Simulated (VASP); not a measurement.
# Mn2F (P4/mmm) in VASP: single point with PBE

Aim: the single point of Mn2F with PBE.

Everything below comes from runs of VASP 6.6.1. Logs are shortened: lines on timing, memory, paths and dates and some standing lists are left out, and cuts for length are marked.

## Step 1: The cell of the first run

Symmetry: P4/mmm, No. 123, tetragonal system. The conventional cell has a = 2.571 Å, b = 2.571 Å, c = 5.305 Å, α = 90.00°, β = 90.00°, γ = 90.00°. Mn (site symmetry 4mm) has 5 Mn at 2.18 to 2.57 Å and 4 F at 2.40 Å within 2.9 Å. Within 3.2 Å of F (site symmetry 4/mmm) lie 8 Mn at 2.40 Å and 4 F at 2.57 Å.

The cell was generated, and may not be a known phase.

## Step 2: Single point, PBE, collinear spin, ferromagnetic start

File INCAR:

```
ALGO     = Normal         # electronic algorithm
EDIFF    = 1E-6           # SCF threshold, eV
ENCUT    = 600            # plane-wave cutoff, eV
GGA      = PE             # functional
GGA_COMPAT= False        
ISIF     = 2              # what is computed and relaxed
ISMEAR   = 0              # smearing method
ISPIN    = 2              # spin polarisation
LASPH    = True           # aspherical terms in the spheres
LCHARG   = False          # write CHGCAR
LMAXMIX  = 4              # l up to which the mixer works
LORBIT   = 11             # projections on sites
LREAL    = False          # projectors in reciprocal space
LWAVE    = False          # write WAVECAR
MAGMOM   = -4 -4 0        # initial moments
NBANDS   = 28             # bands
NELM     = 200            # most SCF steps
PREC     = Accurate       # precision mode
SIGMA    = 0.1            # smearing width, eV
```

File KPOINTS:

```
k-points
0
Gamma
  6 6 4
```

File POSCAR:

```
Mn2F
1.0
    2.5713489100      0.0000000000      0.0000000000
    0.0000000000      2.5713489100      0.0000000000
    0.0000000000      0.0000000000      5.3053382600
Mn F
2 1
Direct
    0.5000000000      0.5000000000      0.2949999900
    0.5000000000      0.5000000000      0.7050000100
    0.0000000000      0.0000000000      0.0000000000
```

Potentials or basis: VASP PAW PBE potentials, release 64 (Mn_pv, F).

On the command line:

```bash
> cat potpaw_PBE.64/Mn_pv/POTCAR potpaw_PBE.64/F/POTCAR > POTCAR
> mpirun -np 1 vasp_std > vasp.out
```

OUTCAR:

```text
EDIFF = 1E-6
   ENCUT = 600
   GGA = PE
   ISIF = 2
   ISMEAR = 0
   ISPIN = 2
   LASPH = True
   LORBIT = 11
   LREAL = False
   NELM = 200
   PREC = Accurate

 ion  position               nearest neighbor table
   1  0.500  0.500  0.295-   2 2.18   3 2.40   3 2.40   3 2.40   3 2.40   2 3.13
   2  0.500  0.500  0.705-   1 2.18   3 2.40   3 2.40   3 2.40   3 2.40   1 3.13
   3  0.000  0.000  0.000-   1 2.40   2 2.40   1 2.40   2 2.40   1 2.40   2 2.40   1 2.40   2 2.40

  LATTYP: Found a simple tetragonal cell.
 ALAT       =     2.5713489100
 C/A-ratio  =     2.0632510195

  Lattice vectors:

 A1 = (   2.5713489100,   0.0000000000,   0.0000000000)
 A2 = (   0.0000000000,   2.5713489100,   0.0000000000)
 A3 = (   0.0000000000,   0.0000000000,   5.3053382600)

Analysis of symmetry for initial positions (statically):
=====================================================================
 Subroutine PRICEL returns:
 Original cell was already a primitive cell.

 Routine SETGRP: Setting up the symmetry group for a
 simple tetragonal supercell.

 Subroutine GETGRP returns: Found 16 space group operations
 (whereof 16 operations were pure point group operations)
 out of a pool of 16 trial point group operations.

The static configuration has the point symmetry D_4h.

Analysis of symmetry for dynamics (positions and initial velocities):
=====================================================================
 Subroutine PRICEL returns:
 Original cell was already a primitive cell.

 Routine SETGRP: Setting up the symmetry group for a
 simple tetragonal supercell.

 Subroutine GETGRP returns: Found 16 space group operations
 (whereof 16 operations were pure point group operations)
 out of a pool of 16 trial point group operations.

The dynamic configuration has the point symmetry D_4h.

Analysis of structural, dynamic, and magnetic symmetry:
=====================================================================
 Subroutine PRICEL returns:
 Original cell was already a primitive cell.

 Routine SETGRP: Setting up the symmetry group for a
 simple tetragonal supercell.

 Subroutine GETGRP returns: Found 16 space group operations
 (whereof 16 operations were pure point group operations)
 out of a pool of 16 trial point group operations.

The overall configuration has the point symmetry D_4h.

 Subroutine INISYM returns: Found 16 space group operations
 (whereof 16 operations are pure point group operations),
 and found     1 'primitive' translations
[... 120 lines left out ...]
  Thomas-Fermi vector in A             =   2.700667
   LORBIT       =     11    0 simple, 1 ext, 2 COOP (PROOUT), +10 PAW based schemes
   GGA     = PE    functional components
   LHFCALC =     F    Hartree Fock is set to
   AEXX    =    0.0000 exact exchange contribution
   IVDW    =     0    specifies the selected vdW correction
   LEPSILON=     F    determine dielectric tensor
   LRPA    =     F    only Hartree local field effects (RPA)
 spin polarized calculation
 Gauss-broadening in eV      SIGMA  =   0.10
  energy-cutoff  :      600.00
  volume of cell :       35.08
 maximum number of plane-waves:      1184
 NGX is ok and might be reduce to    24

 number of electron      33.0000001 magnetization      -4.8901294

 Free energy of the ion-electron system (eV)
  ---------------------------------------------------
  ext. energy  EPLUGINS =         0.00000000
  ---------------------------------------------------
  free energy    TOTEN  =       -19.47997655 eV

  energy without entropy =      -19.46042895  energy(sigma->0) =      -19.47020275

 E-fermi :   7.5059     XC(G=0): -12.1759

 val. band max:        7.4951735054   @ k =   0.1667   0.1667   0.0000
 cond. band min:       7.5160802696   @ k =   0.3333   0.0000   0.5000
 fundamental gap:      0.0209067642
 Fermi energy:         7.5058974843

 spin component 1

 k-point     1 :       0.0000    0.0000    0.0000
  band No.  band energies     occupation
      1     -39.1959      1.00000
      2     -38.5136      1.00000
      3     -38.5090      1.00000
      4     -38.5090      1.00000
      5     -38.4370      1.00000
      6     -38.4369      1.00000
[... 733 lines left out ...]
     27      25.0115      0.00000
     28      25.2966      0.00000

 [... further k-points ...]

 spin component 2

 k-point     1 :       0.0000    0.0000    0.0000
  band No.  band energies     occupation
      1     -41.5077      1.00000
      2     -41.0981      1.00000
      3     -41.0981      1.00000
      4     -41.0308      1.00000
      5     -41.0308      1.00000
      6     -40.8783      1.00000
[... 733 lines left out ...]
     27      24.2506      0.00000
     28      24.5398      0.00000

 [... further k-points ...]

------------------------ aborting loop because EDIFF is reached ----------------------------------------

  FORCE on cell =-STRESS in cart. coord.  units (eV):
  Direction    XX          YY          ZZ          XY          YZ          ZX
  --------------------------------------------------------------------------------------
  -------------------------------------------------------------------------------------
  Total       -0.2704291     -0.2704291      3.8401875      0.0000000      0.0000000      0.0000000
  in kB      -12.3517595    -12.3517595    175.3993220      0.0000000      0.0000000      0.0000000
  external PRESSURE =      50.2319343 kB  Pullay stress =       0.0000000 kB

 VOLUME and BASIS-vectors are now :
 -----------------------------------------------------------------------------
  energy-cutoff  :      600.00
  volume of cell :       35.08
      direct lattice vectors                 reciprocal lattice vectors
     2.571348910  0.000000000  0.000000000     0.388900937  0.000000000  0.000000000
     0.000000000  2.571348910  0.000000000     0.000000000  0.388900937  0.000000000
     0.000000000  0.000000000  5.305338260     0.000000000  0.000000000  0.188489395

 POSITION                                       TOTAL-FORCE (eV/Angst)
 -----------------------------------------------------------------------------------
      1.28567      1.28567      1.56507         0.000000      0.000000      0.040990
      1.28567      1.28567      3.74026        -0.000000     -0.000000     -0.040990
      0.00000      0.00000      0.00000         0.000000      0.000000      0.000000
 -----------------------------------------------------------------------------------
    total drift:                                0.000000     -0.000000      0.000000

  FREE ENERGIE OF THE ION-ELECTRON SYSTEM (eV)
  ---------------------------------------------------
  free  energy   TOTEN  =       -19.4799765462 eV

  energy  without entropy=      -19.4604289487  energy(sigma->0) =      -19.47020275

 total charge

# of ion       s       p       d       tot
------------------------------------------
    1        0.326   6.171   5.201  11.698
    2        0.326   6.171   5.201  11.698
    3        1.749   4.311   0.000   6.060
--------------------------------------------------
tot          2.401  16.653  10.401  29.455

 magnetization (x)

# of ion       s       p       d       tot
------------------------------------------
    1       -0.003  -0.002  -2.318  -2.323
    2       -0.003  -0.002  -2.318  -2.323
    3       -0.014  -0.069   0.000  -0.083
--------------------------------------------------
tot         -0.019  -0.073  -4.636  -4.728
```

OSZICAR:

```text
N       E                     dE             d eps       ncg     rms          rms(c)
DAV:   1     0.382576127507E+03    0.38258E+03   -0.19712E+04  3376   0.166E+03
DAV:   2     0.177747884117E+01   -0.38080E+03   -0.35628E+03  3392   0.459E+02
DAV:   3    -0.201877038505E+02   -0.21965E+02   -0.21532E+02  3632   0.118E+02
DAV:   4    -0.204377600024E+02   -0.25006E+00   -0.24990E+00  3648   0.130E+01
[... 21 lines left out ...]
DAV:  26    -0.194798797032E+02    0.23169E-04   -0.78995E-06  3388   0.222E-02    0.911E-02
DAV:  27    -0.194799501455E+02   -0.70442E-04   -0.26152E-05  3500   0.423E-02    0.411E-02
DAV:  28    -0.194799518188E+02   -0.16733E-05   -0.39198E-06  3380   0.154E-02    0.449E-02
DAV:  29    -0.194799771958E+02   -0.25377E-04   -0.46161E-05  3488   0.484E-02    0.143E-02
DAV:  30    -0.194799765462E+02    0.64959E-06   -0.22934E-06  2916   0.993E-03
   1 F= -.19479977E+02 E0= -.19470203E+02  d E =-.195476E-01  mag=    -4.8830
```

Wall time 1.8 min (1 thread of Intel Xeon 8481C, shared host); peak memory 0.21 GiB.

What came out:

| Item | Value |
| --- | --- |
| Free energy | -19.4800 eV |
| Pressure | 5.0 GPa |
| Largest force | 0.041 eV/Å |
| Net moment | -4.89 μB per cell |
| Site moments | Mn -2.32; F -0.08 μB |
| Valence electrons inside the program's atomic spheres | Mn 11.70; F 6.06 |

Forces on the atoms (eV/Å):
```
Mn   0.000  0.000  0.041
Mn   0.000  0.000 -0.041
F    0.000  0.000  0.000
```

Caveat: the k points lie up to 0.41 Å⁻¹ apart; the run started ferromagnetic, and an antiferromagnetic order may lie lower in energy. With open d or f shells a metallic result of PBE can be an artefact of self-interaction; +U or a hybrid may open a gap.
